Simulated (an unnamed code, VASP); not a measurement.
# Two plane-wave programs on AgCl

The input POSCAR:

```
AgCl
1.0
    0.0000000000      2.7350000000      2.7350000000
    2.7350000000      0.0000000000      2.7350000000
    2.7350000000      2.7350000000      0.0000000000
Ag Cl
1 1
Direct
    0.0000000000      0.0000000000      0.0000000000
    0.5000000000      0.5000000000      0.5000000000
```

INCAR.step1

```
PREC = Accurate ; ENCUT = 520
EDIFF = 1E-5 ; ISMEAR = -1
SIGMA = 0.05 ; LREAL = F
LASPH = T ; NELM = 80
ALGO = Normal ; ISIF = 2
LWAVE = T ; LCHARG = F
NBANDS = 16 ; GGA = PE
```

File INCAR.step2:

```
PREC = Accurate ; ENCUT = 520
EDIFF = 1E-7 ; ISMEAR = -1
SIGMA = 0.05 ; LREAL = F
LASPH = T ; NELM = 80
ALGO = Normal ; ISIF = 2
LWAVE = F ; LCHARG = F
GGA = PE ; LHFCALC = T
AEXX = 0.25 ; HFSCREEN = 0.3
PRECFOCK = Normal ; NBANDS = 16
ISTART = 1
```

Contents of KPOINTS:

```
Automatic mesh
0
Gamma
  4 4 4
```

Contents of input.yaml:

```yaml
crystal:
  lattice:
    - [0.0, 2.735, 2.735]
    - [2.735, 0.0, 2.735]
    - [2.735, 2.735, 0.0]
  atoms:
    - { symbol: Ag, position: [0.0, 0.0, 0.0] }
    - { symbol: Cl, position: [0.5, 0.5, 0.5] }
hamiltonian:
  xc: { exchange: pbe, correlation: pbe, exx: { coeff: 0.25, omega: 0.3 } }
  pseudopotentials: { kind: paw }
kpoints:
  mp_grid: { grid: [4, 4, 4] }
scf:
  occupations: { method: fermi_dirac, width: 0.05 }
output:
  forces: true
  stress: true
  eigenvalues: true
  write_density: true
  write_potential: true
  elf: true
  volumetric_format: npy
```

Alike in both runs: task single point; functional PBE-based screened hybrid with a share of 0.25 of exact exchange and HFSCREEN = 0.3; k mesh 4 × 4 × 4; occupations fermi-dirac, width 0.05 eV; no spin polarisation.

|  | VASP | unnamed code |
| --- | --- | --- |
| version | VASP 6.6.1 | unnamed code |
| potentials or method | VASP PAW PBE potentials, release 64 (Ag, Cl) | unnamed-code PAW |
| plane-wave cutoff (eV) | 520 | 420 |
| valence electrons in the cell | 18 | 26 |

```csv
,VASP,unnamed code,unnamed code less VASP
gap on the k mesh at the Fermi level (eV),2.16,2.18,+0.019
least direct gap on the mesh (eV),4.57,4.58,+0.007
pressure (GPa),3.7,3.9,+0.18
```

VASP's potentials were made for PBE, not for PBE-based screened hybrid. The functional is the same, so the differences come from potentials, cutoffs and numerics. VASP's potentials hold 18 valence electrons a cell and the unnamed code's 26, so a difference there can come from the potentials and not from the codes.

The k mesh is coarse, so the values compare programs but aren't converged.

Cost of the runs:

|  | VASP | unnamed code |
| --- | --- | --- |
| wall time | not given | 6 s |
| run on | 1 core | 2 threads |
| processor | Intel Xeon Platinum 8259CL (Skylake/Cascade Lake) | Arm Neoverse V2 |
| launch command | `mpirun -np 1 vasp_std > vasp.out` | `dft run input.yaml --threads 2 --pin off --max-ram 5632MiB --backend cpu --events-out ev --progress --plain --runs-dir out` |

Each run was timed once on a host shared with other jobs, which can slow it. A run may also have computed things that aren't shown. The unnamed code was a development build. These times show the scale of the cost.
